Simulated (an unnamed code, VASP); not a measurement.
**Si2W in VASP and in the unnamed code**

```
W Si
1.0
     4.57587    0.00000    0.00000
    -2.28794    3.96282    0.00000
     0.00000    0.00000    6.60358
W Si
3 6
Direct
  0.50000 0.00000 0.50000
  0.50000 0.50000 0.83333
  0.00000 0.50000 0.16667
  0.16381 0.32761 0.50000
  0.83619 0.16381 0.83333
  0.67239 0.83619 0.16667
  0.83619 0.67239 0.50000
  0.16381 0.83619 0.83333
  0.32761 0.16381 0.16667
```

Alike in both runs: functional PBEsol; k mesh 10 × 10 × 7; occupations gaussian, width 0.1 eV; no spin polarisation.

The unnamed code relaxed the structure, and its values are those at the end. VASP's run is a single point on that final structure, the one shown.

|  | VASP | unnamed code |
| --- | --- | --- |
| version | VASP 6.6.1 | unnamed code |
| potentials or method | VASP PAW PBE potentials, release 64 (W_sv, Si) | scalar-relativistic, plane waves, PAW |
| plane-wave cutoff (eV) | 500 | 420 |
| valence electrons in the cell | 66 | 66 |

The unnamed code gave:

| Quantity | Value |
| --- | --- |
| gap on the k mesh at the Fermi level (eV) | 0.05 |
| least direct gap on the mesh (eV) | 0.69 |
| pressure (GPa) | 0.0 |

Task: Estimate VASP's values.

Result: gap on the k mesh at the Fermi level (eV): 0.05; least direct gap on the mesh (eV): 0.69; pressure (GPa): 0.3.

VASP's potentials were made for PBE, not for PBEsol.

Neither program's run includes spin-orbit coupling.

Run times:

- unnamed code: 10 s of wall time on 12 threads of an Intel Xeon Platinum 8488C (Sapphire Rapids), started by `dft run input.yaml --threads 12 --pin off --max-ram 30720MiB --backend cpu --events-out ev --progress --plain --runs-dir out`.

Each run was timed once on a shared host, so it is rough. The unnamed code's time covers its whole relaxation, of 6 steps. The unnamed code was a development build. These times show the scale of the cost.
